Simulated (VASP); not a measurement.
# Cs8In4Ag3Cl24 (a cell with a defect) in VASP: notebook, part 2 of 2

VASP 6.6.1. The steps go on from the part before.

## Step 3: Single point, PBE+D3(BJ)

Contents of INCAR:

```
PREC     = Accurate       # precision mode
ENCUT    = 400            # plane-wave cutoff, eV
EDIFF    = 1E-6           # SCF threshold, eV
ISMEAR   = -1             # smearing method
SIGMA    = 0.05           # smearing width, eV
LREAL    = Auto         
LASPH    = T              # aspherical terms in the spheres
NELM     = 120            # most SCF steps
ALGO     = Normal         # electronic algorithm
ISIF     = 2              # what is computed and relaxed
LWAVE    = F              # write WAVECAR
LCHARG   = F              # write CHGCAR
GGA      = PE             # functional
IVDW     = 12             # dispersion correction
NELECT   = 326.0        
NBANDS   = 188            # bands
GGA_COMPAT= F
```

Contents of KPOINTS:

```
Automatic mesh
0
Gamma
  1 1 1
```

Contents of POSCAR:

```
Cs8In4Ag3Cl24
1.0
   10.6804000000      0.0000000000      0.0000000000
    0.0000000000     10.6804000000      0.0000000000
    0.0000000000      0.0000000000     10.6804000000
Cs In Ag Cl
8 4 3 24
Direct
    0.7529961425      0.7198138646      0.7779577544
    0.2229129995      0.2615538744      0.2493820456
    0.2354593461      0.2652335119      0.7459364818
    0.7546908355      0.7563199880      0.2276881016
    0.2198232276      0.7740065915      0.2826111382
    0.7434178495      0.2592693158      0.7601400697
    0.7276506498      0.2875547732      0.2745028276
    0.2201977454      0.7270795101      0.7711040785
   -0.0004400584     -0.0014231677     -0.0059548332
    0.4833807723      0.4902344481      0.0039979776
    0.4864424553     -0.0052994270      0.4981929516
   -0.0310756151      0.4958522153      0.4706565297
    0.4765458223      0.5257855511      0.4966012509
    0.0052338864     -0.0157578368      0.4843170668
    0.4964795326     -0.0150930677     -0.0040260664
    0.2285494925      0.4653664657      0.4875191940
    0.4886895622      0.5005149620      0.2446443953
    0.7448503801      0.5259540841      0.4802160968
    0.4941668851      0.2361241152      0.5092225010
    0.4907400472      0.7645406539      0.5085858208
    0.4894854125      0.5080708588      0.7687914310
    0.7426875398      0.0275176960      0.4930433317
   -0.0238848732      0.0100089884      0.2246451444
    0.2273042208      0.0238286956      0.4984176623
   -0.0250365155      0.7433335830      0.5091944122
   -0.0182671061      0.2570409348      0.4793266170
   -0.0432380810     -0.0255889293      0.7641942249
    0.7221826898      0.5061140032     -0.0148870829
   -0.0107205723      0.4845417775      0.6988221415
    0.2441949740      0.4914516310      0.0114134302
    0.0207857384      0.2265458223     -0.0173308116
   -0.0111793566      0.7578367851      0.0114602449
   -0.0151586083      0.5096719224      0.2381371484
    0.2540541553     -0.0155893038     -0.0529193663
    0.4953653421     -0.0053649676      0.7322197670
    0.7464701697     -0.0193532077      0.0048593686
    0.4759653197      0.7569098536      0.0030710460
    0.4687652148      0.2600089884     -0.0090539680
    0.4360323583      0.0437998577      0.2668626643
```

Potentials or basis: VASP PAW PBE potentials, release 64 (Cs_sv, In_d, Ag, Cl).

Command:

```console
$ cat potpaw_PBE.64/Cs_sv/POTCAR potpaw_PBE.64/In_d/POTCAR potpaw_PBE.64/Ag/POTCAR potpaw_PBE.64/Cl/POTCAR > POTCAR
$ mpirun -np 1 vasp_gam > vasp.out
```

OUTCAR:

```text
PREC = Accurate
   ENCUT = 400
   EDIFF = 1E-6
   ISMEAR = -1
   LREAL = Auto
   LASPH = T
   NELM = 120
   ISIF = 2
   GGA = PE
   IVDW = 12
   NELECT = 326.0
 IVDW          = 12

 ion  position               nearest neighbor table
   1  0.753  0.720  0.778-
   2  0.223  0.262  0.249-
   3  0.235  0.265  0.746-
   4  0.755  0.756  0.228-
   5  0.220  0.774  0.283-
   6  0.743  0.259  0.760-
   7  0.728  0.288  0.275-
   8  0.220  0.727  0.771-
   9  1.000  0.999  0.994-  31 2.45  23 2.48  27 2.51  32 2.58  36 2.71  34 2.77
  10  0.483  0.490  0.004-  38 2.47  21 2.52  30 2.56  28 2.56  17 2.57  37 2.85
  11  0.486  0.995  0.498-  20 2.46  35 2.50  39 2.58  19 2.58  22 2.76  24 2.79
  12  0.969  0.496  0.471-  18 2.42  29 2.45  33 2.49  26 2.56  25 2.68  16 2.80
  13  0.477  0.526  0.497-  20 2.56  17 2.71  16 2.73  18 2.87  21 2.92  19 3.10
  14  0.005  0.984  0.484-  24 2.41  25 2.61  23 2.80  22 2.84  26 2.92  27 3.04
  15  0.496  0.985  0.996-  37 2.45  34 2.64  36 2.67  35 2.82  38 2.95  39 3.03
  16  0.229  0.465  0.488-  13 2.73  12 2.80
  17  0.489  0.501  0.245-  10 2.57  13 2.71
[... 262 lines left out ...]

 k-point     1 :       0.0000    0.0000    0.0000
  band No.  band energies     occupation
      1     -19.3869      2.00000
      2     -19.1654      2.00000
      3     -19.1347      2.00000
      4     -19.1162      2.00000
      5     -19.0642      2.00000
      6     -18.9038      2.00000
[... 167 lines left out ...]
    174       6.3294      0.00000
    175       6.3877      0.00000
 [bands above 175 left out]

------------------------ aborting loop because EDIFF is reached ----------------------------------------

 Edisp (eV)   -8.09765

 E8    (eV) :    -3.6174

  FORCE on cell =-STRESS in cart. coord.  units (eV):
  Direction    XX          YY          ZZ          XY          YZ          ZX
  --------------------------------------------------------------------------------------
  -------------------------------------------------------------------------------------
  Total       1.28769     7.36965     6.12469    -0.20319     0.64654    -0.46542
  in kB       1.69340     9.69159     8.05439    -0.26721     0.85024    -0.61206
  external pressure =        6.48 kB  Pullay stress =        0.00 kB

 VOLUME and BASIS-vectors are now :
 -----------------------------------------------------------------------------
  energy-cutoff  :      400.00
  volume of cell :     1218.32
      direct lattice vectors                 reciprocal lattice vectors
    10.680400000  0.000000000  0.000000000     0.093629452  0.000000000  0.000000000
     0.000000000 10.680400000  0.000000000     0.000000000  0.093629452  0.000000000
     0.000000000  0.000000000 10.680400000     0.000000000  0.000000000  0.093629452

 POSITION                                       TOTAL-FORCE (eV/Angst)
 -----------------------------------------------------------------------------------
      8.04230      7.68790      8.30890        -0.067593      0.412174     -0.316086
      2.38080      2.79350      2.66350        -0.102648      0.084662     -0.143962
      2.51480      2.83280      7.96690         0.091293     -0.155057     -0.058265
      8.06040      8.07780      2.43180        -0.178635     -0.026547      0.139434
      2.34780      8.26670      3.01840         0.100225     -0.212407     -0.329926
      7.94000      2.76910      8.11860        -0.023711     -0.220598     -0.063675
[... 31 lines left out ...]
      5.00660      2.77700     10.58370         0.311134     -0.485956      0.097788
      4.65700      0.46780      2.85020         0.639487     -0.770615      0.019689
 -----------------------------------------------------------------------------------
    total drift:                                0.003689     -0.004037      0.000724

  FREE ENERGIE OF THE ION-ELECTRON SYSTEM (eV)
  ---------------------------------------------------
  free  energy   TOTEN  =      -129.3292946817 eV

  energy  without entropy=     -129.3292862799  energy(sigma->0) =     -129.32929048
```

OSZICAR:

```text
N       E                     dE             d eps       ncg     rms          rms(c)
DAV:   1     0.386936129871E+04    0.38694E+04   -0.13072E+05   376   0.145E+03
DAV:   2     0.565895780842E+03   -0.33035E+04   -0.32159E+04   464   0.373E+02
DAV:   3    -0.750588289121E+02   -0.64095E+03   -0.62405E+03   436   0.186E+02
DAV:   4    -0.127186373723E+03   -0.52128E+02   -0.51824E+02   512   0.599E+01
DAV:   5    -0.128585925815E+03   -0.13996E+01   -0.13961E+01   464   0.101E+01    0.198E+01
DAV:   6    -0.121583808803E+03    0.70021E+01   -0.15674E+01   544   0.175E+01    0.142E+01
DAV:   7    -0.121151550394E+03    0.43226E+00   -0.62339E+00   552   0.919E+00    0.647E+00
DAV:   8    -0.121214866483E+03   -0.63316E-01   -0.87620E-01   552   0.388E+00    0.223E+00
DAV:   9    -0.121225923368E+03   -0.11057E-01   -0.86788E-02   472   0.163E+00    0.587E-01
DAV:  10    -0.121229242656E+03   -0.33193E-02   -0.19286E-02   488   0.503E-01    0.385E-01
DAV:  11    -0.121230990091E+03   -0.17474E-02   -0.43303E-03   496   0.221E-01    0.198E-01
DAV:  12    -0.121231608070E+03   -0.61798E-03   -0.15241E-03   480   0.152E-01    0.622E-02
DAV:  13    -0.121231619310E+03   -0.11240E-04   -0.37770E-04   528   0.718E-02    0.444E-02
DAV:  14    -0.121231641002E+03   -0.21692E-04   -0.91290E-05   480   0.288E-02    0.211E-02
DAV:  15    -0.121231646217E+03   -0.52152E-05   -0.32053E-05   448   0.208E-02    0.110E-02
DAV:  16    -0.121231647326E+03   -0.11083E-05   -0.13788E-05   496   0.123E-02    0.792E-03
DAV:  17    -0.121231647417E+03   -0.91008E-07   -0.57890E-06   392   0.762E-03
   1 F= -.12932929E+03 E0= -.12932929E+03  d E =-.840179E-05
```

Run time: 9.9 min. Hardware: 1 thread of Intel Xeon 8259CL, shared host; peak memory 0.72 GiB.

Results:

* Free energy: -129.3293 eV
* Largest force: 1.290 eV/Å
* Dispersion energy per atom: -0.208 eV

Forces on the atoms (eV/Å):
```
Cs  -0.068  0.412 -0.316
Cs  -0.103  0.085 -0.144
Cs   0.091 -0.155 -0.058
Cs  -0.179 -0.027  0.139
Cs   0.100 -0.212 -0.330
Cs  -0.024 -0.221 -0.064
Cs  -0.020 -0.464 -0.310
Cs   0.020 -0.039 -0.085
In   0.046 -0.533 -0.483
In  -0.254  0.710  0.134
In   0.325  1.227  0.003
In   1.230 -0.051 -0.059
Ag  -0.203 -0.560  0.086
Ag  -0.914  0.146  0.157
Ag   0.068  0.691  0.063
Cl   0.145  0.590 -0.047
Cl   0.025  0.121 -0.068
Cl  -1.054 -0.018  0.116
Cl  -0.028  0.330  0.141
Cl  -0.068 -0.110 -0.272
Cl  -0.159  0.064 -0.673
Cl  -0.395 -0.392 -0.217
Cl   0.289  0.012  0.399
Cl   0.742 -0.116  0.303
Cl   0.236 -0.239 -0.251
Cl  -0.212  0.068 -0.124
Cl   0.240  0.172 -0.221
Cl  -0.227 -0.356  0.574
Cl  -0.098  0.104  0.669
Cl   0.368  0.258 -0.104
Cl  -0.241  0.186  0.021
Cl   0.328  0.276 -0.029
Cl  -0.020  0.007  0.475
Cl  -0.756  0.207  0.390
Cl   0.027 -0.010 -0.114
Cl  -0.289  0.363 -0.032
Cl   0.078 -1.269  0.213
Cl   0.311 -0.486  0.098
Cl   0.639 -0.771  0.020
```

Levels at points of the mesh, in eV from the Fermi level:
| k point | band 160 | band 161 | band 162 | band 163 | band 164 | band 165 | band 166 | band 167 |
| --- | --- | --- | --- | --- | --- | --- | --- | --- |
| (0.00, 0.00, 0.00) | -1.30 | -1.07 | -0.82 | -0.64 | 0.63 | 2.23 | 2.33 | 2.39 |

Caveat: the k points lie up to 0.59 Å⁻¹ apart; the cell carries a net charge on a neutralising background, which shifts energy and pressure; the cell is charged against a uniform background, so pressure and absolute levels hang on convention; spin-orbit coupling is left out, which moves the levels of the heavy elements.

## Step 4: Single point, PBE+D3(BJ)

Contents of INCAR:

```
SYSTEM = Cs8In4Ag3Cl24
PREC     = Accurate       ! precision mode
ENCUT    = 400            ! plane-wave cutoff, eV
EDIFF    = 1E-6           ! SCF threshold, eV
ISMEAR   = -1             ! smearing method
SIGMA    = 0.05           ! smearing width, eV
LREAL    = Auto         
LASPH    = .TRUE.         ! aspherical terms in the spheres
NELM     = 120            ! most SCF steps
ALGO     = Normal         ! electronic algorithm
ISIF     = 2              ! what is computed and relaxed
LWAVE    = .FALSE.        ! write WAVECAR
LCHARG   = .FALSE.        ! write CHGCAR
GGA      = PE             ! functional
IVDW     = 12             ! dispersion correction
NELECT   = 326.0        
NBANDS   = 188            ! bands
GGA_COMPAT= .FALSE.
```

Contents of KPOINTS:

```
regular mesh
0
G
  1 1 1
  0 0 0
```

Contents of POSCAR:

```
Cs8In4Ag3Cl24
1.0
   10.6804000000      0.0000000000      0.0000000000
    0.0000000000     10.6804000000      0.0000000000
    0.0000000000      0.0000000000     10.6804000000
Cs In Ag Cl
8 4 3 24
Direct
    0.7282779671      0.7178850979      0.7532208532
    0.2209561440      0.2540635182      0.2507303097
    0.2077543912      0.2653458672      0.7164244785
    0.7488015430      0.7339238231      0.2151698438
    0.2480431445      0.7547470132      0.2474532789
    0.7417980600      0.2401595446      0.7550091757
    0.7157128946      0.2549249092      0.2813752294
    0.2123141455      0.7069117262      0.7480712333
   -0.0204861241     -0.0099902625     -0.0035204674
    0.4933054942      0.4930807835     -0.0198119921
    0.4852252725     -0.0116194150      0.4915078087
   -0.0268810157      0.4850848283      0.4993165050
    0.4509756189      0.4882120520      0.4857870492
   -0.0514212951     -0.0350174151      0.5141474102
    0.4735964945     -0.0040073405     -0.0154207708
    0.2096363432      0.5245964571      0.5017789596
    0.4924721921      0.4970693981      0.2297947642
    0.7371634021      0.5142316767      0.4980056927
    0.4879311636      0.2405527883      0.5299239729
    0.4560784240      0.7494944010      0.4929216134
    0.4914703569      0.5067600464      0.7520504850
    0.7133627954     -0.0340811206      0.5261694319
   -0.0023688251      0.0024250028      0.2531740384
    0.2585390060      0.0007209468      0.5069098536
   -0.0264315943      0.7273323097      0.4916669788
   -0.0254484851      0.2478933373      0.5058892925
   -0.0221808172     -0.0661585708      0.7560484626
    0.7180442680      0.4915171716     -0.0050279016
   -0.0330980113      0.5028931501      0.7288584697
    0.2566757799      0.4774821168     -0.0049904498
   -0.0363656792      0.2175948466     -0.0187446163
   -0.0023313734      0.7518070484      0.0176210629
   -0.0242219393      0.4836148459      0.2748118048
    0.2252350099     -0.0139320625     -0.0433410734
    0.4744391596      0.0025186323      0.7299164825
    0.7418261488      0.0023875510      0.0105333134
    0.4703569155      0.7389517247      0.0149619864
    0.5149151717      0.2517602337     -0.0019100408
    0.5209636343     -0.0132766563      0.2506460432
```

Potentials or basis: VASP PAW PBE potentials, release 64 (Cs_sv, In_d, Ag, Cl).

Command:

```console
$ cat potpaw_PBE.64/Cs_sv/POTCAR potpaw_PBE.64/In_d/POTCAR potpaw_PBE.64/Ag/POTCAR potpaw_PBE.64/Cl/POTCAR > POTCAR
$ mpirun -np 1 vasp_gam > vasp.out
```

OUTCAR:

```text
SYSTEM = Cs8In4Ag3Cl24
   PREC = Accurate
   ENCUT = 400
   EDIFF = 1E-6
   ISMEAR = -1
   LREAL = Auto
   LASPH = .TRUE.
   NELM = 120
   ISIF = 2
   GGA = PE
   IVDW = 12
   NELECT = 326.0
 IVDW          = 12

 ion  position               nearest neighbor table
   1  0.728  0.718  0.753-
   2  0.221  0.254  0.251-
   3  0.208  0.265  0.716-
   4  0.749  0.734  0.215-
[... 464 lines left out ...]
  -------------------------------------------------------------------------------------
  Total       9.83702     3.31408     5.18073     1.67206    -0.65043     1.73752
  in kB      12.93634     4.35825     6.81300     2.19887    -0.85536     2.28496
  external pressure =        8.04 kB  Pullay stress =        0.00 kB

 VOLUME and BASIS-vectors are now :
 -----------------------------------------------------------------------------
  energy-cutoff  :      400.00
  volume of cell :     1218.32
      direct lattice vectors                 reciprocal lattice vectors
    10.680400000  0.000000000  0.000000000     0.093629452  0.000000000  0.000000000
     0.000000000 10.680400000  0.000000000     0.000000000  0.093629452  0.000000000
     0.000000000  0.000000000 10.680400000     0.000000000  0.000000000  0.093629452

 POSITION                                       TOTAL-FORCE (eV/Angst)
 -----------------------------------------------------------------------------------
      7.77830      7.66730      8.04470        -0.004543      0.306467      0.008157
      2.35990      2.71350      2.67790         0.046102     -0.028512     -0.150594
      2.21890      2.83400      7.65170         0.282385     -0.249795      0.429990
      7.99750      7.83860      2.29810        -0.092135      0.005706      0.281229
      2.64920      8.06100      2.64290        -0.207955     -0.026376     -0.070153
      7.92270      2.56500      8.06380        -0.200728     -0.034549     -0.022521
[... 31 lines left out ...]
      5.49950      2.68890     10.66000        -0.286799     -0.197008     -0.026202
      5.56410     10.53860      2.67700        -0.346728      0.205757      0.451239
 -----------------------------------------------------------------------------------
    total drift:                                0.002671      0.002536      0.000775

  FREE ENERGIE OF THE ION-ELECTRON SYSTEM (eV)
  ---------------------------------------------------
  free  energy   TOTEN  =      -129.7775970693 eV

  energy  without entropy=     -129.7775968011  energy(sigma->0) =     -129.77759694
```

It took 10 min on 1 thread of Intel Xeon 8259CL, shared host; peak memory 0.72 GiB.

What came out:

- Free energy: -129.7776 eV
- Largest force: 1.336 eV/Å
- Dispersion energy per atom: -0.208 eV

Forces on the atoms (eV/Å):
```
Cs  -0.005  0.306  0.008
Cs   0.046 -0.029 -0.151
Cs   0.282 -0.250  0.430
Cs  -0.092  0.006  0.281
Cs  -0.208 -0.026 -0.070
Cs  -0.201 -0.035 -0.023
Cs   0.107 -0.025 -0.253
Cs   0.184  0.461  0.303
In   0.283 -0.601  0.205
In  -0.923 -0.064  0.964
In  -0.086 -0.030  0.099
In  -0.465  0.430  0.204
Ag   0.379 -0.019 -0.132
Ag   0.509  0.248 -0.272
Ag   0.096  0.014 -0.042
Cl   0.378 -0.530 -0.190
Cl  -0.134 -0.110  0.327
Cl  -0.386 -0.294 -0.047
Cl   0.046  0.149 -0.482
Cl   0.225 -0.190  0.047
Cl  -0.174 -0.092 -0.546
Cl   0.114  0.178 -0.165
Cl  -0.020  0.013 -0.264
Cl  -0.794  0.173 -0.430
Cl   0.100  0.276 -0.154
Cl  -0.030 -0.271  0.005
Cl  -0.130  0.405 -0.006
Cl   0.730  0.182 -0.050
Cl   0.108 -0.314  0.389
Cl   0.169 -0.047 -0.103
Cl   0.458  0.296  0.019
Cl  -0.099  0.326  0.039
Cl   0.101 -0.174 -0.810
Cl  -0.243  0.250  0.363
Cl   0.172 -0.178  0.512
Cl  -0.044 -0.372 -0.110
Cl   0.181 -0.071 -0.323
Cl  -0.287 -0.197 -0.026
Cl  -0.347  0.206  0.451
```

Levels at points of the mesh, in eV from the Fermi level:
```
           k point  band 160  band 161  band 162  band 163  band 164  band 165  band 166  band 167
(0.00, 0.00, 0.00)     -1.19     -1.00     -0.88     -0.84      0.82      2.33      2.56      2.65
```

Caveat: the k points lie up to 0.59 Å⁻¹ apart; the cell carries a net charge on a neutralising background, which shifts energy and pressure; the cell is charged against a uniform background, so pressure and absolute levels hang on convention; spin-orbit coupling is left out, which moves the levels of the heavy elements.
